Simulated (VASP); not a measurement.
Here is a VASP 6.6.1 calculation.

Contents of INCAR:

```
SYSTEM = Al30Cu
ALGO     = Normal         ! electronic algorithm
EDIFF    = 1E-6           ! SCF threshold, eV
ENCUT    = 520            ! plane-wave cutoff, eV
GGA      = PS             ! functional
ISIF     = 2              ! what is computed and relaxed
ISMEAR   = 0              ! smearing method
LASPH    = .TRUE.         ! aspherical terms in the spheres
LCHARG   = .FALSE.        ! write CHGCAR
LREAL    = Auto         
LWAVE    = .FALSE.        ! write WAVECAR
NBANDS   = 72             ! bands
NELM     = 60             ! most SCF steps
PREC     = Accurate       ! precision mode
SIGMA    = 0.1            ! smearing width, eV
```

The input KPOINTS:

```
k-points
0
G
  3 3 3
  0 0 0
```

File POSCAR:

```
Al30Cu
1.0
    8.1000000000      0.0000000000      0.0000000000
    0.0000000000      8.1000000000      0.0000000000
    0.0000000000      0.0000000000      8.1000000000
Al Cu
30 1
Direct
    0.4995303704      0.0009646914      0.0000307407
    0.7494934568      0.2573576543      0.0058293827
    0.7494945679      0.0068349383      0.2564414815
   -0.0004960494      0.0008401235     -0.0000898765
    0.2495074074      0.2502645679     -0.0019466667
    0.5010741975      0.5029488889     -0.0004308642
    0.7494850617      0.7475087654      0.0010095062
    0.2495065432     -0.0010039506      0.2493356790
    0.4994353086      0.2535160494      0.2525588889
    0.5010628395      0.0005113580      0.5020120988
    0.7494867901      0.0019360494      0.7465630864
   -0.0022308642      0.5029485185     -0.0003571605
    0.2494743210      0.7519239506     -0.0033195062
   -0.0006400000      0.2535585185      0.2526077778
    0.2494103704      0.5027050617      0.2444398765
    0.4987544444      0.7489423457      0.2451488889
   -0.0022169136      0.0005834568      0.5020137037
    0.2494085185      0.2453881481      0.5017558025
    0.4891283951      0.5003538272      0.4994069136
    0.7495017284      0.7376316049      0.4886233333
    0.2494759259     -0.0023945679      0.7509953086
    0.4987460494      0.2460796296      0.7479927160
    0.7495037037      0.4895522222      0.7366624691
    0.0001874074      0.7489766667      0.2450913580
    0.0096560494      0.5001898765      0.4992524691
    0.2495154321      0.7550097531      0.4990966667
    0.0002000000      0.2460196296      0.7480325926
    0.2495144444      0.5000255556      0.7540732099
    0.5009369136      0.7496374074      0.7487011111
   -0.0020085185      0.7497143210      0.7487797531
    0.7495172840      0.3867083951      0.3859346914
```

Potentials or basis: VASP PAW PBE potentials, release 64 (Al, Cu).

Command:

```bash
$ cat potpaw_PBE.64/Al/POTCAR potpaw_PBE.64/Cu/POTCAR > POTCAR
$ mpirun -np 1 vasp_std > vasp.out
```

Predict the largest force.

0.017 eV/Å.

Predict the pressure.

-3.0 GPa.

Stress tensor (GPa, compression positive):
```
-1.82  0.00  0.00
 0.00 -3.58  0.03
 0.00  0.03 -3.58
```

Caveat: the PAW data sets were made with another functional, which shifts forces and pressure a little.

Time and hardware: the PBEsol single point behind this (31 atoms in its input) needed 11 min of wall time on one MPI rank of AMD EPYC 9R45 (Zen 5). The host was shared with other jobs, which can slow a run.
